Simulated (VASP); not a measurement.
Crystal: Co.

```
Co
1.0
     2.47056    0.00000    0.00000
    -1.23528    2.13957    0.00000
     0.00000    0.00000    8.08823
Co
4
Direct
  0.66667 0.33333 0.75000
  0.00000 0.00000 0.50000
  0.33333 0.66667 0.25000
  0.00000 0.00000 0.00000
```

Program: VASP 6.6.1. Alike in all runs: task single point; potentials or basis VASP PAW PBE potentials, release 64 (Co); spin collinear, ferromagnetic start; cell as given; k mesh 12 × 12 × 4.

Problem. Order these runs on this cell by their pressure, lowest first.
A. level revPBE; cutoff (eV) 520; smearing fermi-dirac 0.05 eV
B. level BLYP+D3(BJ); cutoff (eV) 520; smearing fermi-dirac 0.05 eV
C. level PBE; cutoff (eV) 600; smearing gaussian 0.016 eV
D. level RPBE+D3(BJ); cutoff (eV) 520; smearing fermi-dirac 0.05 eV
E. level PBEsol+D3(BJ); cutoff (eV) 520; smearing fermi-dirac 0.05 eV

Solution. D (-21.2 GPa), E (-12.4 GPa), B (-1.9 GPa), C (3.7 GPa), A (8.2 GPa).

Caveats: the PAW data sets were made with another functional, which shifts forces and pressure a little (at least some runs); the cell stands under tension (at least some runs); the cell stands under pressure (at least some runs); the dispersion term is far too large for a dense solid, which distorts pressure and volume (at least some runs).

Wall times with 4 atoms in the input: PBEsol+D3(BJ) single point, 71 s; RPBE+D3(BJ) single point, 78 s; revPBE single point, 81 s; BLYP+D3(BJ) single point, 93 s; PBE single point, 4.6 min. They ran on one MPI rank of various AMD EPYC and Intel Xeon processors. The times give a sense of scale, and aren't a controlled comparison. The hosts were shared, so the times are rough.
